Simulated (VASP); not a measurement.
The system is Cl.

```
Cl
1.0
     3.29222   -2.03432    0.00000
     3.29222    2.03432    0.00000
     0.00000    0.00000    8.09877
Cl
4
Direct
  0.87565 0.12435 0.10880
  0.62435 0.37565 0.60880
  0.12435 0.87565 0.89120
  0.37565 0.62435 0.39120
```

| Quantity | Value |
| --- | --- |
| Program | VASP 6.6.1 |
| Task | relaxation of cell and atoms |
| Functional | PBEsol |
| Potentials or basis | VASP PAW PBE potentials, release 64 (Cl) |
| Cutoff | 600 eV |
| k mesh | 8 × 8 × 4 |
| Occupations | gaussian, width 0.02 eV |
| Spin | no spin polarisation |

At the start: pressure -0.9 GPa; volume 27.12 Å³/atom.

**Question.** How do energy, volume and symmetry change on relaxing?

**Answer.** Over 42 steps the energy falls by 4.2 meV/atom and the volume is 27.00 Å³/atom (-0.4 %); space group Cmce (No. 64, to 0.1 Å) before and after.

The path:
| step | energy change (eV) | largest force (eV/Å) | pressure (GPa) | volume (Å³) |
| --- | --- | --- | --- | --- |
| 1 | 0.0000 | 0.2554 | -0.90 | 108.48 |
| 3 | -0.0082 | 0.0650 | -0.08 | 107.49 |
| 5 | -0.0123 | 0.0272 | -0.02 | 106.45 |
| 7 | -0.0137 | 0.0206 | 0.08 | 105.53 |
| 9 | -0.0145 | 0.0976 | -0.20 | 106.22 |
| 11 | -0.0149 | 0.0910 | -0.19 | 106.31 |
| 13 | -0.0160 | 0.0629 | -0.13 | 106.72 |
| 15 | -0.0162 | 0.0460 | -0.09 | 106.99 |
| 17 | -0.0163 | 0.0147 | 0.03 | 106.79 |
| 19 | -0.0163 | 0.0178 | 0.00 | 106.84 |
| 21 | -0.0163 | 0.0141 | 0.02 | 106.80 |
| 23 | -0.0164 | 0.0128 | 0.03 | 106.84 |
| 25 | -0.0165 | 0.0180 | -0.01 | 107.01 |
| 27 | -0.0165 | 0.0006 | 0.04 | 107.04 |
| 29 | -0.0166 | 0.0024 | 0.02 | 107.21 |
| 31 | -0.0166 | 0.0066 | -0.01 | 107.58 |
| 33 | -0.0166 | 0.0110 | 0.02 | 107.63 |
| 35 | -0.0167 | 0.0073 | 0.01 | 107.76 |
| 37 | -0.0167 | 0.0058 | -0.01 | 107.96 |
| 39 | -0.0167 | 0.0129 | 0.01 | 107.96 |
| 41 | -0.0167 | 0.0097 | 0.00 | 107.98 |
| 42 | -0.0167 | 0.0046 | 0.00 | 108.01 |

Final structure:
```
Cl
1.0
     3.44178   -1.95070    0.00000
     3.44178    1.95070    0.00000
     0.00000    0.00000    8.04369
Cl
4
Direct
  0.87564 0.12436 0.11014
  0.62436 0.37564 0.61014
  0.12436 0.87564 0.88986
  0.37564 0.62436 0.38986
```

Caveat: this functional lacks dispersion, which holds the molecules together, so the pressure and a relaxed volume are unreliable; the PAW data sets were made with another functional, which shifts forces and pressure a little.

Time and hardware: the PBEsol cell relaxation behind this (4 atoms in its input) took 27 min of wall time on one MPI rank of Intel Xeon 6975P-C. Launch command: `mpirun -np 1 vasp_std > vasp.out`. The host was shared with other jobs, which can slow a run.
